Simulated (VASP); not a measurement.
Crystal: Sn.

```
CELL_PARAMETERS angstrom
-2.91964 2.91964 1.59380
2.91964 -2.91964 1.59380
2.91964 2.91964 -1.59380
ATOMIC_POSITIONS crystal
Sn 0.00000 0.00000 0.00000
Sn 0.75000 0.25000 0.50000
```

```yaml
Program: VASP 6.6.1
Task: relaxation of cell and atoms
Functional: LDA
Potentials_or_basis: VASP PAW LDA potentials, release 64 (Sn_d)
Cutoff: 500 eV
k_mesh: 6 × 6 × 6, shifted
Occupations: methfessel-paxton, width 0.1 eV
Spin: no spin polarisation
```

At the start: pressure -2.3 GPa; volume 27.17 Å³/atom.

How do energy, volume and symmetry change on relaxing?

Over 5 steps the energy falls by 9.1 meV/atom and the volume is 26.09 Å³/atom (-4.0 %); space group I4_1/amd (No. 141, to 0.1 Å) before and after.

Step by step:
```csv
step,energy change (eV),largest force (eV/Å),pressure (GPa),volume (Å³)
1,0.0000,0.0000,-2.28,54.34
2,-0.0158,0.0000,1.00,51.36
3,-0.0179,0.0000,0.09,52.10
4,-0.0179,0.0000,0.03,52.14
5,-0.0182,0.0000,-0.06,52.19
```

Final structure:
```
Sn
1.0
    -2.89274    2.89274    1.55921
     2.89274   -2.89274    1.55921
     2.89274    2.89274   -1.55921
Sn
2
Direct
  0.00000 0.00000 0.00000
  0.75000 0.25000 0.50000
```

Caveat: the k points lie up to 0.38 Å⁻¹ apart in the final cell, too coarse for converged energies and pressures of a metal.

Timing: the LDA cell relaxation behind this (2 atoms in its input) took 52 s of wall time on one MPI rank of Intel Xeon 8481C. Command: `mpirun -np 1 vasp_std > vasp.out`. The host was shared with other jobs.
